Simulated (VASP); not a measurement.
TaAl2F:

```
CELL_PARAMETERS angstrom
3.81242 0.00000 0.00000
-1.90621 3.30165 0.00000
0.00000 0.00000 5.03415
ATOMIC_POSITIONS crystal
Ta 0.00000 0.00000 0.50000
Al 0.33333 0.66667 0.50000
Al 0.66667 0.33333 0.50000
F 0.00000 0.00000 0.00000
```

The cell was generated, and may not be a known phase.

| Item | Value |
| --- | --- |
| Program | VASP 6.6.1 |
| Task | relaxation of cell and atoms |
| Functional | PBE |
| Potentials or basis | VASP PAW PBE potentials, release 64 (Ta_pv, Al, F) |
| Cutoff | 600 eV |
| k mesh | 6 × 6 × 4 |
| Occupations | gaussian, width 0.2 eV |
| Spin | no spin polarisation |

At the start: pressure 69.4 GPa; volume 15.84 Å³/atom.

Task: Where does the relaxation end?

Result: Over 10 steps the energy falls by 2359.0 meV/atom and the volume is 20.08 Å³/atom (+26.7 %); space group P6/mmm (No. 191, to 0.1 Å) before and after.

Step by step:
```csv
step,energy change (eV),largest force (eV/Å),pressure (GPa),volume (Å³)
1,0.0000,0.0000,69.36,63.37
2,-3.3551,0.0000,-21.81,136.82
3,-8.5346,0.0000,-9.05,96.10
4,-8.5807,0.0000,-7.19,93.98
5,-8.5867,0.0000,-5.84,92.59
6,-9.2905,0.0000,-3.12,84.01
7,-9.4334,0.0000,0.08,79.99
8,-9.4350,0.0000,0.73,79.38
9,-9.4351,0.0000,0.44,79.65
10,-9.4358,0.0000,-0.46,80.31
```

Final structure:
```yaml
crystal:
  lattice:
    - [4.73317, 0.00000, 0.00000]
    - [-2.36659, 4.09905, 0.00000]
    - [0.00000, 0.00000, 4.13933]
  atoms:
    - { symbol: Ta, position: [0.00000, 0.00000, 0.50000] }
    - { symbol: Al, position: [0.33333, 0.66667, 0.50000] }
    - { symbol: Al, position: [0.66667, 0.33333, 0.50000] }
    - { symbol: F, position: [0.00000, 0.00000, 0.00000] }
```

Caveat: the volume moved by over 15 % at a fixed basis, so the end points are rough.

Timing: the PBE cell relaxation behind this (4 atoms in its input) took 4.7 min of wall time on one MPI rank of Intel Xeon 8481C. Launch command: `mpirun -np 1 vasp_std > vasp.out`. The host was shared, so the time is rough.
